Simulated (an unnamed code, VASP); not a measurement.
## SiC in VASP and in the unnamed code

```xyz
8
Lattice="2.6300 0.0000 0.0000 -1.3150 2.6795 0.0000 0.0000 0.0000 10.1292" Properties=species:S:1:pos:R:3 pbc="T T T"
Si    1.3150    0.8932    9.4996
Si    0.0000    1.7864    4.4350
Si    0.0000    0.0000    6.9678
Si    0.0000    0.0000    1.9033
C     1.3150    0.8932    7.5949
C     0.0000    1.7864    2.5304
C     0.0000    0.0000    5.0691
C     0.0000    0.0000    0.0045
```

Change from the starting cell: normal strain along x -0.1500, normal strain along z +0.0000.

Alike in both runs: task single point; functional PBE; k mesh 12 × 12 × 4; occupations gaussian, width 0.05 eV; no spin polarisation.

```csv
,VASP,unnamed code
version,VASP 6.6.1,unnamed code
potentials or method,"VASP PAW PBE potentials, release 64 (Si, C)","scalar-relativistic, plane waves, PAW"
plane-wave cutoff (eV),600,520
valence electrons in the cell,32,32
```

|  | VASP | unnamed code | unnamed code less VASP |
| --- | --- | --- | --- |
| gap on the k mesh at the Fermi level (eV) | 0.40 | 0.41 | +0.013 |
| least direct gap on the mesh (eV) | 1.16 | 1.18 | +0.019 |
| pressure (GPa) | 54.7 | 55.1 | +0.40 |
| traceless stress, the component that is largest in VASP (GPa) | 80.17 | 79.92 | -0.250 |
| rms of the force components (eV/Å) | 1.723 | 1.726 | +0.0033 |

Atom by atom the forces differ by 0.004 eV/Å (rms over components). Both programs put the cell under a high pressure, so it lies far from rest at this level. With one functional, cell and mesh, what is left measures potentials, basis and numerics.

Time and hardware:

|  | VASP | unnamed code |
| --- | --- | --- |
| wall time | not given | 11 s |
| run on | 1 core | 2 threads |
| processor | virtual AMD Turin | Intel Xeon Platinum 8488C (Sapphire Rapids) |
| launch command | `mpirun -np 1 vasp_std > vasp.out` | `dft run input.yaml --threads 2 --pin off --max-ram 4096MiB --backend cpu --events-out ev --progress --plain --runs-dir out` |

Each run was timed once on a shared host, so it is rough. A time includes anything else that the run computed. The unnamed code was a development build.
